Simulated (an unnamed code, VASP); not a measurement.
**Two plane-wave programs on Au**

Contents of INCAR:

```
PREC     = Accurate       # precision mode
ENCUT    = 520            # plane-wave cutoff, eV
EDIFF    = 1E-6           # SCF threshold, eV
ISMEAR   = 0              # smearing method
SIGMA    = 0.15           # smearing width, eV
LREAL    = False          # projectors in reciprocal space
LASPH    = True           # aspherical terms in the spheres
NELM     = 100            # most SCF steps
ALGO     = Fast           # electronic algorithm
ISIF     = 2              # what is computed and relaxed
LWAVE    = False          # write WAVECAR
LCHARG   = False          # write CHGCAR
GGA      = PS             # functional
NBANDS   = 12             # bands
```

KPOINTS

```
regular mesh
0
Gamma
  22 22 22
```

Contents of POSCAR:

```
Au
1.0
   -1.7039770099      1.7039770099      1.5676588491
    1.7039770099     -1.7039770099      1.5676588491
    1.7039770099      1.7039770099     -1.5676588491
Au
1
Direct
    0.0000000000      0.0000000000      0.0000000000
```

Input for the unnamed code:

```yaml
crystal:
  lattice:
    - [-1.7039770099, 1.7039770099, 1.5676588491]
    - [1.7039770099, -1.7039770099, 1.5676588491]
    - [1.7039770099, 1.7039770099, -1.5676588491]
  atoms:
    - { symbol: Au, position: [0.0, 0.0, 0.0] }
basis:
  ecutwfc: 420
kpoints:
  mp_grid: { grid: [22, 22, 22] }
hamiltonian:
  xc: pbesol
scf:
  occupations: { method: gaussian, width: 0.15 }
output:
  forces: true
  stress: true
  eigenvalues: true
```

Alike in both runs: task single point; functional PBEsol; k mesh 22 × 22 × 22; occupations gaussian, width 0.15 eV; no spin polarisation.

|  | VASP | unnamed code |
| --- | --- | --- |
| version | VASP 6.6.1 | unnamed code |
| potentials or method | VASP PAW PBE potentials, release 64 (Au) | scalar-relativistic, plane waves, PAW |
| plane-wave cutoff (eV) | 520 | 420 |
| valence electrons in the cell | 11 | 19 |

|  | VASP | unnamed code | unnamed code less VASP |
| --- | --- | --- | --- |
| gap on the k mesh at the Fermi level (eV) | none | none | - |
| pressure (GPa) | -9.5 | -9.3 | +0.16 |
| traceless stress, the component that is largest in VASP (GPa) | -0.56 | -0.55 | +0.008 |

VASP's potentials were made for PBE, not for PBEsol. A gap of «none» marks a metal or a gap that the smearing closes. The functional is the same, so the differences come from potentials, cutoffs and numerics. VASP's potentials hold 11 valence electrons a cell and the unnamed code's 19, so a difference there can come from the potentials and not from the codes.

Spin-orbit coupling is off throughout.

Run times:

|  | unnamed code | VASP |
| --- | --- | --- |
| wall time | 21 s | not given |
| run on | 1 thread | 1 core |
| processor | Intel Xeon at 2.5 GHz (Skylake/Cascade Lake) | Intel Xeon 8259CL |
| launch command | `dft run input.yaml --threads 1 --pin off --max-ram 2560MiB --backend cpu --events-out ev --progress --plain --runs-dir out` | `mpirun -np 1 vasp_std > vasp.out` |

Each time is that of a single run on a host shared with other jobs, which can slow it. A run may also have computed things that aren't shown. The unnamed code was a development build.
